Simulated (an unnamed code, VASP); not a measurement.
**TlGa: VASP beside the unnamed code**

```
CELL_PARAMETERS angstrom
3.65214 0.00000 0.00000
-1.82607 3.16285 0.00000
0.00000 0.00000 5.86829
ATOMIC_POSITIONS crystal
Tl 0.33333 0.66667 0.50000
Ga 0.00000 0.00000 0.00000
```

Change from the starting cell: species swapped into the YEr type (P-6m2, No. 187).

Alike in both runs: task relaxation of cell and atoms; functional PBE; k mesh 6 × 6 × 4; occupations gaussian, width 0.1 eV; no spin polarisation.

|  | VASP | unnamed code |
| --- | --- | --- |
| version | VASP 6.6.1 | unnamed code |
| potentials or method | VASP PAW PBE potentials, release 64 (Tl_d, Ga_d) | scalar-relativistic, plane waves, PAW |
| plane-wave cutoff (eV) | 600 | 420 |
| valence electrons in the cell | 26 | 26 |

The unnamed code gave:

- gap on the k mesh at the Fermi level, each at its own relaxed structure (eV): none
- relaxed volume (Å³/atom): 25.64
- relaxed length of the cell vector where the two differ most in proportion (Å): 3.288

Problem. Estimate VASP's values.

Solution. gap on the k mesh at the Fermi level, each at its own relaxed structure (eV): none; relaxed volume (Å³/atom): 25.78; relaxed length of the cell vector where the two differ most in proportion (Å): 3.298.

A gap of «none» marks a metal or a gap that the smearing closes.

Spin-orbit coupling is off throughout. Noted on VASP's run: the volume moved by over 15 %.

Run times:

|  | VASP | unnamed code |
| --- | --- | --- |
| wall time | not given | 7.7 s |
| run on | 1 core | 1 thread |
| processor | Intel Xeon 8259CL | Intel Xeon Platinum 8488C (Sapphire Rapids) |
| launch command | `mpirun -np 1 vasp_std > vasp.out` | `dft run input.yaml --threads 1 --pin off --max-ram 2560MiB --backend cpu --events-out ev --progress --plain --runs-dir out` |

Each time is that of a single run on a shared host, so it is rough. The unnamed code's time covers its whole relaxation, of 5 steps. The unnamed code was a development build.
